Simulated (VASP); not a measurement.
Write the native input for VASP 6.6.1 that does the following.

```yaml
Task: single point
Functional: LDA
Potentials_or_basis: VASP PAW LDA potentials, release 64 (Ga_d, As, Zn, S)
Cutoff: 400 eV
k_mesh: 6 × 6 × 2
Occupations: gaussian, width 0.03 eV
Spin: no spin polarisation
Dipole_correction: no
Further_INCAR_settings: ALGO = Normal; EDIFF = 1e-06; NBANDS = 86
```

The structure of ZnGaAsS (an interface model) lies in POSCAR:

```
ZnGaAsS
1.0
    3.9620975325      0.0000000000      0.0000000000
    0.0000000000      5.6032521349      0.0000000000
    0.0000000000      0.0000000000     15.2598281952
Ga As Zn S
4 4 4 4
Direct
    0.0000000000     -0.0068816248      0.0008802753
    0.5000000000      0.4791094434      0.1301556324
    0.0000000000      0.9791094434      0.2593066466
    0.5000000000      0.4931183752      0.3885820037
    0.5000000000      0.2429592059     -0.0029285283
    0.0000000000      0.7317427084      0.1281165377
    0.5000000000      0.2317427084      0.2613457414
    0.0000000000      0.7429592059      0.3923908074
    0.0000000000      1.0140033983      0.5147743752
    0.5000000000      0.5239470238      0.6345312264
    0.0000000000      1.0239470238      0.7549310526
    0.5000000000      0.5140033983      0.8746879038
    0.5000000000      0.2557041923      0.5163171947
    0.0000000000      0.7594156528      0.6366634902
    0.5000000000      0.2594156528      0.7527987889
    0.0000000000      0.7557041923      0.8731450843
```

The input as run:

INCAR

```
SYSTEM = ZnGaAsS
PREC = Accurate ; ENCUT = 400
EDIFF = 1E-6 ; ISMEAR = 0
SIGMA = 0.03 ; LREAL = .FALSE.
LASPH = .TRUE. ; NELM = 120
ALGO = Normal ; ISIF = 2
LWAVE = .FALSE. ; LCHARG = .FALSE.
NBANDS = 86 ; GGA_COMPAT = .FALSE.
```

KPOINTS

```
Automatic mesh
0
G
  6 6 2
  0 0 0
```

Potentials or basis: VASP PAW LDA potentials, release 64 (Ga_d, As, Zn, S).

Command:

```sh
$ cat potpaw_LDA.64/Ga_d/POTCAR potpaw_LDA.64/As/POTCAR potpaw_LDA.64/Zn/POTCAR potpaw_LDA.64/S/POTCAR > POTCAR
$ mpirun -np 1 vasp_std > vasp.out
```

It gave:

- Pressure: -3.0 GPa
- Largest force: 0.013 eV/Å
- Band gap on the k mesh: 0.57 eV

Caveat: semilocal functionals underestimate gaps, and a narrow one can read as zero.

Run time: 28 min on 1 thread of Intel Xeon 8259CL, on a shared host, peak memory 0.6 GiB.
